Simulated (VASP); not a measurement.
ScAl2As3:

```
Sc Al As
1.0
     5.34096    0.00000    0.00000
     0.00000    5.34096    0.00000
     0.00000    0.00000    4.22564
Sc Al As
1 2 3
Direct
  0.00000 0.00000 0.50000
  0.00000 0.50000 0.50000
  0.50000 0.00000 0.50000
  0.00000 0.50000 0.00000
  0.50000 0.00000 0.00000
  0.50000 0.50000 0.50000
```

The cell was generated, and may not be a known phase.

| Quantity | Value |
| --- | --- |
| Program | VASP 6.6.1 |
| Task | relaxation of cell and atoms |
| Functional | PBE |
| Potentials or basis | VASP PAW PBE potentials, release 64 (Sc_sv, Al, As) |
| Cutoff | 500 eV |
| k mesh | 3 × 3 × 4 |
| Occupations | gaussian, width 0.2 eV |
| Spin | no spin polarisation |

At the start: pressure 17.8 GPa; volume 20.09 Å³/atom.

**Question.** Where does the relaxation end?

**Answer.** Over 4 steps the energy falls by 296.3 meV/atom and the volume is 23.89 Å³/atom (+18.9 %); space group P4/mmm (No. 123, to 0.1 Å) before and after.

Step by step:
```tsv
step	energy change (eV)	largest force (eV/Å)	pressure (GPa)	volume (Å³)
1	0.0000	0.0000	17.84	120.54
2	-1.2833	0.0000	-4.84	162.03
3	-1.7778	0.0000	0.40	142.86
4	-1.7777	0.0000	0.22	143.32
```

Final structure:
```
CELL_PARAMETERS angstrom
5.45381 0.00000 0.00000
0.00000 5.45381 0.00000
0.00000 0.00000 4.81859
ATOMIC_POSITIONS crystal
Sc 0.00000 0.00000 0.50000
Al 0.00000 0.50000 0.50000
Al 0.50000 0.00000 0.50000
As 0.00000 0.50000 0.00000
As 0.50000 0.00000 0.00000
As 0.50000 0.50000 0.50000
```

Caveat: the k points lie up to 0.38 Å⁻¹ apart in the final cell; the volume moved by over 15 % at a fixed basis, so the end points are rough.

Run time: the PBE cell relaxation behind this (6 atoms in its input) took 3.2 min of wall time on one MPI rank of Intel Xeon 8481C. Launch command: `mpirun -np 1 vasp_std > vasp.out`. The host was shared, so the time is rough.
